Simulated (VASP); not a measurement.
A run of VASP 6.6.1 is set up as follows.

The input INCAR:

```
ALGO     = Normal         # electronic algorithm
DIPOL    = 0.5 0.5 0.355
EDIFF    = 1E-7           # SCF threshold, eV
EDIFFG   = -0.025         # ionic threshold
ENCUT    = 520            # plane-wave cutoff, eV
GGA      = PE             # functional
IBRION   = 2              # ionic algorithm
IDIPOL   = 3            
ISIF     = 2              # what is computed and relaxed
ISMEAR   = 0              # smearing method
LASPH    = T              # aspherical terms in the spheres
LCHARG   = F              # write CHGCAR
LDIPOL   = T            
LREAL    = F              # projectors in reciprocal space
LWAVE    = F              # write WAVECAR
NELM     = 60             # most SCF steps
NSW      = 36             # ionic steps
PREC     = Accurate       # precision mode
SIGMA    = 0.1            # smearing width, eV
```

File KPOINTS:

```
k-points
0
Gamma
  9 9 1
```

Contents of POSCAR:

```
Ti3C
1.0
    2.9075446952      0.0000000000      0.0000000000
    0.0000000000      2.9075446952      0.0000000000
    0.0000000000      0.0000000000     19.3059824261
Ti C
3 1
Selective dynamics
Direct
    0.5000000000      0.5000000000      0.2071896634  F F F
    0.0000000000      0.0000000000      0.3057583540  F F F
    0.5000000000      0.5000000000      0.4043297178  F F F
    0.5000000000      0.6666666667      0.5026218161  F F T
```

Potentials or basis: VASP PAW PBE potentials, release 64 (Ti_sv, C).

Launch:

```bash
$ cat potpaw_PBE.64/Ti_sv/POTCAR potpaw_PBE.64/C/POTCAR > POTCAR
$ mpirun -np 1 vasp_std > vasp.out
```

Question: Estimate the band gap on the k mesh.

Answer: Zero (bands 20 and 21 overlap by 0.35 eV).

Question: Estimate the energy gained by relaxing.

Answer: 4.1 meV/atom.

Step by step:
| step | energy change (eV) | largest force on free atoms (eV/Å) | pressure (GPa) |
| --- | --- | --- | --- |
| 1 | 0.0000 | 0.5442 | -0.96 |
| 2 | -0.0114 | 0.3161 | -0.74 |
| 3 | -0.0164 | 0.0041 | -0.44 |

Run time: the PBE relaxation behind this (4 atoms in its input) needed 7.2 min (wall time) on one MPI rank of Intel Xeon (Emerald Rapids). The host was shared with other jobs.
